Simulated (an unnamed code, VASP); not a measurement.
# W in VASP and in the unnamed code

```
W
1.0
     2.83053    0.00000    0.00000
    -1.41526    2.45131    0.00000
     0.00000    0.00000    9.98346
W
4
Direct
  0.00000 0.00000 0.00000
  0.00000 0.00000 0.50000
  0.33333 0.66667 0.25000
  0.66667 0.33333 0.75000
```

Alike in both runs: task single point; functional revPBE; k mesh 15 × 15 × 4; occupations fermi-dirac, width 0.1 eV; no spin polarisation.

```csv
,VASP,unnamed code
version,VASP 6.6.1,unnamed code
potentials or method,"VASP PAW PBE potentials, release 64 (W_sv)","plane waves (420 eV) with PAW, scalar-relativistic"
plane-wave cutoff (eV),520,420
valence electrons in the cell,56,56
```

The unnamed code gave:

```
pressure (GPa)                                                : -10.0
traceless stress, the component that is largest in VASP (GPa) : 0.85
```

Question: Estimate VASP's values.

Answer: Pressure (GPa): -9.7; traceless stress, the component that is largest in VASP (GPa): 0.79.

VASP's potentials were made for PBE, not for revPBE.

Spin-orbit coupling is off throughout.

How long it took:

|  | VASP | unnamed code |
| --- | --- | --- |
| wall time | not given | 4.7 s |
| run on | 1 core | 2 threads |
| processor | Intel Xeon 6975P-C (Granite Rapids) | Arm Neoverse V2 |
| launch command | `mpirun -np 1 vasp_std > vasp.out` | not recorded |

Each run was timed once on a shared host, so it is rough. A time includes anything else that the run computed. The unnamed code was a development build.
